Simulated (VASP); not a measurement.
MgH2: single point with PBE

The system is MgH2.

```xyz
6
Lattice="-1.9049 1.9049 4.7285 1.9049 -1.9049 4.7285 1.9049 1.9049 -4.7285" Properties=species:S:1:pos:R:3 pbc="T T T"
Mg    0.0000    0.0000    0.0000
Mg    0.0000    1.9049    2.3643
H     0.0000    0.0000    7.4689
H     0.0000    1.9049    4.3523
H     0.0000    1.9049    0.3762
H     0.0000    0.0000    1.9881
```

* Program: VASP 6.6.1
* Task: single point
* Functional: PBE
* Potentials or basis: VASP PAW PBE potentials, release 64 (Mg, H)
* Cutoff: 520 eV
* k mesh: 8 × 8 × 8
* Occupations: gaussian, width 0.01 eV
* Spin: no spin polarisation
* Dipole correction: no
* Further INCAR settings: ALGO = Normal; EDIFF = 1e-06; NBANDS = 13

| Item | Value |
| --- | --- |
| Pressure | -0.2 GPa |
| Band gap on the k mesh | 3.51 eV (least direct gap 4.76 eV) |

Levels at points of the mesh, in eV from the valence-band top:
```tsv
k point	band 2	band 3	band 4	band 5	band 6	band 7
(0.00, 0.00, 0.00)	-1.99	-1.76	0.00	4.77	6.57	6.57
(0.50, 0.00, 0.00)	-3.57	-2.45	-0.89	4.14	6.76	7.15
(0.50, 0.50, 0.00)	-2.88	-2.43	-2.43	3.56	3.56	5.94
(0.50, 0.50, 0.50)	-5.25	-0.28	-0.28	5.34	5.34	8.70
```

Run time: 33 s on 1 thread of Intel Xeon 8481C, with other jobs on the host, peak memory 0.26 GiB.

A k mesh can miss the band edges.
